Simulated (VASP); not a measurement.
# Sb (Fm-3m) in VASP: single point with PBE

Aim: the single point of Sb with PBE.

All numbers are computed with VASP 6.6.1; they aren't measurements. Logs are shortened: lines on timing, memory, paths and dates and some standing lists are left out, and cuts for length are marked.

## 1. The cell of the first run

It takes space group Fm-3m (No. 225, cubic). The conventional cell has a = 4.793 Å, b = 4.793 Å, c = 4.793 Å, α = 90.00°, β = 90.00°, γ = 90.00°. Within 4.5 Å of Sb (site symmetry m-3m) lie 12 Sb at 3.39 Å.

This isn't the form of Sb at room conditions, which is rhombohedral.

## 2. Single point, PBE

INCAR

```
SYSTEM = Sb
ALGO = Normal
EDIFF = 1E-6
ENCUT = 500
GGA = PE
GGA_COMPAT = .FALSE.
ISIF = 2
ISMEAR = -1
LASPH = .TRUE.
LCHARG = .TRUE.
LELF = .TRUE.
LREAL = .FALSE.
LVHAR = .TRUE.
LWAVE = .FALSE.
NBANDS = 8
NELM = 120
PREC = Accurate
SIGMA = 0.1
```

KPOINTS

```
k-points
0
G
  16 16 16
  0 0 0
```

POSCAR

```
Sb
1.0
    0.0000000000      2.3962708729      2.3962708729
    2.3962708729      0.0000000000      2.3962708729
    2.3962708729      2.3962708729      0.0000000000
Sb
1
Direct
    0.0000000000      0.0000000000      0.0000000000
```

Potentials or basis: VASP PAW PBE potentials, release 64 (Sb).

The run is started by

```console
> cat potpaw_PBE.64/Sb/POTCAR > POTCAR
> mpirun -np 1 vasp_std > vasp.out
```

OUTCAR:

```text
SYSTEM = Sb
   EDIFF = 1E-6
   ENCUT = 500
   GGA = PE
   ISIF = 2
   ISMEAR = -1
   LASPH = .TRUE.
   LREAL = .FALSE.
   NELM = 120
   PREC = Accurate

 ion  position               nearest neighbor table
   1  0.000  0.000  0.000-

  LATTYP: Found a face centered cubic cell.
 ALAT       =     4.7925417458

  Lattice vectors:

 A1 = (   0.0000000000,   2.3962708729,   2.3962708729)
 A2 = (   2.3962708729,   0.0000000000,   2.3962708729)
 A3 = (   2.3962708729,   2.3962708729,   0.0000000000)

Analysis of symmetry for initial positions (statically):
=====================================================================
 Subroutine PRICEL returns:
 Original cell was already a primitive cell.

 Routine SETGRP: Setting up the symmetry group for a
 face centered cubic supercell.

 Subroutine GETGRP returns: Found 48 space group operations
 (whereof 48 operations were pure point group operations)
 out of a pool of 48 trial point group operations.

The static configuration has the point symmetry O_h .

Analysis of symmetry for dynamics (positions and initial velocities):
=====================================================================
 Subroutine PRICEL returns:
 Original cell was already a primitive cell.

 Routine SETGRP: Setting up the symmetry group for a
 face centered cubic supercell.

 Subroutine GETGRP returns: Found 48 space group operations
 (whereof 48 operations were pure point group operations)
 out of a pool of 48 trial point group operations.

The dynamic configuration has the point symmetry O_h .

 Subroutine INISYM returns: Found 48 space group operations
 (whereof 48 operations are pure point group operations),
 and found     1 'primitive' translations

----------------------------------------------------------------------------------------

                                     Primitive cell

  volume of cell :      27.5193

  direct lattice vectors                    reciprocal lattice vectors
     0.000000000  2.396270873  2.396270873    -0.208657546  0.208657546  0.208657546
     2.396270873  0.000000000  2.396270873     0.208657546 -0.208657546  0.208657546
     2.396270873  2.396270873  0.000000000     0.208657546  0.208657546 -0.208657546

  length of vectors
     3.388838768  3.388838768  3.388838768     0.361405471  0.361405471  0.361405471

  position of ions in fractional coordinates (direct lattice)
     0.000000000  0.000000000  0.000000000

  ion indices of the primitive-cell ions
   primitive index   ion index
                 1           1

----------------------------------------------------------------------------------------

 KPOINTS: k-points

Automatic generation of k-mesh.
 Grid dimensions read from file:
 generate k-points for:   16   16   16

 Generating k-lattice:

  Cartesian coordinates                     Fractional coordinates (reciprocal lattice)
    -0.013041097  0.013041097  0.013041097     0.062500000  0.000000000  0.000000000
     0.013041097 -0.013041097  0.013041097     0.000000000  0.062500000  0.000000000
     0.013041097  0.013041097 -0.013041097     0.000000000  0.000000000  0.062500000

  Length of vectors
     0.022587842  0.022587842  0.022587842

  Shift w.r.t. Gamma in fractional coordinates (k-lattice)
     0.000000000  0.000000000  0.000000000

 Subroutine IBZKPT returns following result:
 ===========================================

 Found    145 irreducible k-points:

 Following reciprocal coordinates:
            Coordinates               Weight
  0.000000  0.000000  0.000000      1.000000
  0.062500  0.000000  0.000000      8.000000
  0.125000  0.000000  0.000000      8.000000
  0.187500  0.000000  0.000000      8.000000
  0.250000  0.000000  0.000000      8.000000
  0.312500  0.000000  0.000000      8.000000
[... 16 lines left out ...]
 -0.125000  0.062500  0.000000     24.000000
 -0.062500  0.062500  0.000000     12.000000
 [... further k-points ...]
   k-points           NKPTS =    145   k-points in BZ     NKDIM =    145   number of bands    NBANDS=      8
   number of dos      NEDOS =    301   number of ions     NIONS =      1
   total plane-waves  NPLWV =  21952
   dimension x,y,z NGX =    28 NGY =   28 NGZ =   28
   dimension x,y,z NGXF=    56 NGYF=   56 NGZF=   56
   ions per type =               1
   NGX,Y,Z   is equivalent  to a cutoff of  13.74, 13.74, 13.74 a.u.
   NGXF,Y,Z  is equivalent  to a cutoff of  27.47, 27.47, 27.47 a.u.
 SYSTEM =  Sb
   PREC   = accura    normal or accurate (medium, high low for compatibility)
   ISTART =      0    job   : 0-new  1-cont  2-samecut
   ICHARG =      2    charge: 1-file 2-atom 10-const
   ISPIN  =      1    spin polarized calculation?
   LNONCOLLINEAR =      F non collinear calculations
   LSORBIT =      F    spin-orbit coupling
   LASPH  =      T    aspherical Exc in radial PAW
   ENCUT  =  500.0 eV  36.75 Ry    6.06 a.u.   6.18  6.18  6.18*2*pi/ulx,y,z
   NELM   =    120;   NELMIN=  2; NELMDL= -5     # of ELM steps
   EDIFF  = 0.1E-05   stopping-criterion for ELM
   LREAL  =      F    real-space projection
   EDIFFG = 0.1E-04   stopping-criterion for IOM
   NSW    =      0    number of steps for IOM
   IBRION =     -1    ionic relax: 0-MD 1-quasi-New 2-CG
   NFREE  =      0    steps in history (QN), initial steepest desc. (CG)
   ISIF   =      2    stress and relaxation
   ISYM   =      2    0-nonsym 1-usesym 2-fastsym
   POTIM  = 0.5000    time-step for ionic-motion
   TEBEG  =    0.0;   TEEND  =   0.0 temperature during run
   PSTRESS=    0.0 pullay stress
   NELECT =       5.0000    total number of electrons
   NUPDOWN=      -1.0000    fix difference up-down
   EMIN   =  10.00;   EMAX   =-10.00  energy-range for DOS
   EFERMI =   0.00;   METHOD = LEGACY
   ISMEAR =    -1;   SIGMA  =   0.10  broadening in eV -4-tet -1-fermi 0-gaus
   EFERMI_NEDOS =   21; number of points for ismear=-14 and -15
   IALGO  =     38    algorithm
   IMIX   =      4    mixing-type and parameters
     AMIX     =   0.40;   BMIX     =  1.00
     AMIX_MAG =   1.60;   BMIX_MAG =  1.00
  volume/ion in A,a.u.               =      27.52       185.71
  Fermi-wavevector in a.u.,A,eV,Ry     =   0.927226  1.752203 11.697582  0.859748
  Thomas-Fermi vector in A             =   2.053273
   LORBIT       =      0    0 simple, 1 ext, 2 COOP (PROOUT), +10 PAW based schemes
   GGA     = PE    functional components
   LHFCALC =     F    Hartree Fock is set to
   AEXX    =    0.0000 exact exchange contribution
   IVDW    =     0    specifies the selected vdW correction
   LEPSILON=     F    determine dielectric tensor
   LRPA    =     F    only Hartree local field effects (RPA)
 non-spin polarized calculation
  energy-cutoff  :      500.00
  volume of cell :       27.52
 maximum number of plane-waves:       725
 NGX is ok and might be reduce to    28

 number of electron       5.0000000 magnetization

 Free energy of the ion-electron system (eV)
  ---------------------------------------------------
  ext. energy  EPLUGINS =         0.00000000
  ---------------------------------------------------
  free energy    TOTEN  =        -3.83208437 eV

  energy without entropy =       -3.80623920  energy(sigma->0) =       -3.81916178

 E-fermi :   8.2415     XC(G=0): -10.1387

 val. band max:        8.2277460171   @ k =  -0.4375   0.5000   0.0625
 cond. band min:       8.2634466175   @ k =   0.4375   0.3125   0.0625
 fundamental gap:      0.0357006004
 Fermi energy:         8.2415128027

 k-point     1 :       0.0000    0.0000    0.0000
  band No.  band energies     occupation
      1      -4.5133      2.00000
      2      13.4050      0.00000
      3      13.4050      0.00000
      4      13.4050      0.00000
      5      18.1269      0.00000
      6      18.1269      0.00000
      7      18.1269      0.00000
      8      18.4872      0.00000

 k-point     2 :       0.0625    0.0000    0.0000
  band No.  band energies     occupation
      1      -4.4376      2.00000
      2      12.6715      0.00000
      3      13.3054      0.00000
      4      13.3054      0.00000
      5      17.4303      0.00000
      6      18.2922      0.00000
      7      18.2922      0.00000
      8      19.6422      0.00000

 k-point     3 :       0.1250    0.0000    0.0000
  band No.  band energies     occupation
      1      -4.2112      2.00000
      2      11.0683      0.00000
      3      13.0525      0.00000
      4      13.0525      0.00000
      5      16.9407      0.00000
      6      18.6851      0.00000
      7      18.6851      0.00000
      8      20.6510      0.00000

 k-point     4 :       0.1875    0.0000    0.0000
  band No.  band energies     occupation
      1      -3.8366      2.00000
      2       9.2413      0.00009
      3      12.7335      0.00000
      4      12.7335      0.00000
      5      16.6061      0.00000
      6      18.8881      0.00000
      7      18.8881      0.00000
      8      20.6361      0.00000

 k-point     5 :       0.2500    0.0000    0.0000
  band No.  band energies     occupation
      1      -3.3200      2.00000
      2       7.4335      1.99938
      3      12.4175      0.00000
      4      12.4175      0.00000
      5      16.3852      0.00000
      6      18.5248      0.00000
      7      18.5248      0.00000
      8      19.8071      0.00000

 k-point     6 :       0.3125    0.0000    0.0000
  band No.  band energies     occupation
      1      -2.6757      2.00000
      2       5.7437      2.00000
      3      12.1458      0.00000
      4      12.1458      0.00000
      5      16.2671      0.00000
      6      18.0275      0.00000
      7      18.0275      0.00000
      8      19.0526      0.00000

 k-point     7 :       0.3750    0.0000    0.0000
  band No.  band energies     occupation
      1      -1.9413      2.00000
      2       4.2457      2.00000
      3      11.9405      0.00000
      4      11.9405      0.00000
      5      16.2362      0.00000
      6      17.6246      0.00000
      7      17.6247      0.00000
      8      18.4474      0.00000

 k-point     8 :       0.4375    0.0000    0.0000
  band No.  band energies     occupation
      1      -1.2309      2.00000
      2       3.0715      2.00000
      3      11.8136      0.00000
      4      11.8136      0.00000
      5      16.2591      0.00000
      6      17.3715      0.00000
      7      17.3715      0.00000
      8      18.0399      0.00000

 k-point     9 :       0.5000    0.0000    0.0000
  band No.  band energies     occupation
      1      -0.8815      2.00000
      2       2.5667      2.00000
      3      11.7707      0.00000
      4      11.7707      0.00000
      5      16.2789      0.00000
      6      17.2856      0.00000
      7      17.2856      0.00000
      8      17.8916      0.00000

 k-point    10 :       0.0625    0.0625    0.0000
  band No.  band energies     occupation
      1      -4.4123      2.00000
      2      12.9658      0.00000
      3      13.0025      0.00000
      4      13.0025      0.00000
      5      17.0108      0.00000
      6      18.6272      0.00000
      7      18.6272      0.00000
      8      19.7764      0.00000
[... 78 lines left out ...]
 k-point    18 :      -0.4375    0.0625    0.0000
  band No.  band energies     occupation
      1      -0.9890      2.00000
      2       2.8719      2.00000
      3      11.0709      0.00000
      4      11.7318      0.00000
      5      16.4521      0.00000
      6      16.8206      0.00000
      7      17.4884      0.00000
      8      19.1909      0.00000

 k-point    19 :      -0.3750    0.0625    0.0000
  band No.  band energies     occupation
      1      -1.6293      2.00000
      2       3.8720      2.00000
      3      11.0366      0.00000
      4      11.9957      0.00000
      5      16.7182      0.00000
      6      16.8425      0.00000
      7      17.5317      0.00000
      8      19.5146      0.00000

 k-point    20 :      -0.3125    0.0625    0.0000
  band No.  band energies     occupation
      1      -2.3734      2.00000
      2       5.2768      2.00000
      3      11.1116      0.00000
      4      12.3254      0.00000
      5      16.7096      0.00000
      6      17.3527      0.00000
      7      17.7421      0.00000
      8      19.9898      0.00000

 k-point    21 :      -0.2500    0.0625    0.0000
  band No.  band energies     occupation
      1      -3.0526      2.00000
      2       6.9020      2.00000
      3      11.2975      0.00000
      4      12.6896      0.00000
      5      16.7664      0.00000
      6      18.0024      0.00000
      7      18.1040      0.00000
      8      20.4606      0.00000

 k-point    22 :      -0.1875    0.0625    0.0000
  band No.  band energies     occupation
      1      -3.6133      2.00000
      2       8.6610      0.02971
      3      11.5907      0.00000
      4      13.0424      0.00000
      5      16.8889      0.00000
      6      18.5094      0.00000
      7      18.7118      0.00000
      8      19.9797      0.00000

 k-point    23 :      -0.1250    0.0625    0.0000
  band No.  band energies     occupation
      1      -4.0357      2.00000
      2      10.4538      0.00000
      3      11.9878      0.00000
      4      13.3161      0.00000
      5      17.0387      0.00000
      6      18.5149      0.00000
      7      19.0026      0.00000
      8      20.0074      0.00000

 k-point    24 :      -0.0625    0.0625    0.0000
  band No.  band energies     occupation
      1      -4.3116      2.00000
      2      11.9839      0.00000
      3      12.5606      0.00000
      4      13.4229      0.00000
      5      17.1756      0.00000
      6      18.2717      0.00000
      7      18.7020      0.00000
      8      20.5659      0.00000

 [... further k-points ...]

------------------------ aborting loop because EDIFF is reached ----------------------------------------

  FORCE on cell =-STRESS in cart. coord.  units (eV):
  Direction    XX          YY          ZZ          XY          YZ          ZX
  --------------------------------------------------------------------------------------
  -------------------------------------------------------------------------------------
  Total       -0.0251363     -0.0251363     -0.0251363     -0.0000000     -0.0000000      0.0000000
  in kB       -1.4634399     -1.4634399     -1.4634399     -0.0000000     -0.0000000      0.0000000
  external PRESSURE =      -1.4634399 kB  Pullay stress =       0.0000000 kB

 VOLUME and BASIS-vectors are now :
 -----------------------------------------------------------------------------
  energy-cutoff  :      500.00
  volume of cell :       27.52
      direct lattice vectors                 reciprocal lattice vectors
     0.000000000  2.396270873  2.396270873    -0.208657546  0.208657546  0.208657546
     2.396270873  0.000000000  2.396270873     0.208657546 -0.208657546  0.208657546
     2.396270873  2.396270873  0.000000000     0.208657546  0.208657546 -0.208657546

 POSITION                                       TOTAL-FORCE (eV/Angst)
 -----------------------------------------------------------------------------------
      0.00000      0.00000      0.00000        -0.000000     -0.000000     -0.000000
 -----------------------------------------------------------------------------------
    total drift:                                0.000000      0.000000      0.000000

  FREE ENERGIE OF THE ION-ELECTRON SYSTEM (eV)
  ---------------------------------------------------
  free  energy   TOTEN  =        -3.8320843718 eV

  energy  without entropy=       -3.8062391955  energy(sigma->0) =       -3.81916178
```

Run time: 22 s. Hardware: 1 thread of Intel Xeon 8481C, shared host; peak memory 0.17 GiB.

What came out:

```
Free energy            : -3.8321 eV
Pressure               : -0.1 GPa
Band gap on the k mesh : zero (an odd number of electrons rules out a gap without spin polarisation)
```

Levels at points of the mesh, in eV from the Fermi level:
```tsv
k point	band 1	band 2	band 3	band 4	band 5
(0.00, 0.00, 0.00)	-12.75	5.16	5.16	5.16	9.89
(0.50, 0.00, 0.00)	-9.12	-5.67	3.53	3.53	8.04
(0.50, 0.50, 0.00)	-7.56	-4.80	0.37	0.37	4.13
```

Caveat: spin-orbit coupling is left out, which moves the levels of the heavy elements; an odd number of electrons without spin polarisation forces a metal; a magnetic or distorted state may lie lower.

The gap in the log of VASP goes by the Fermi energy; the results here count the filled bands.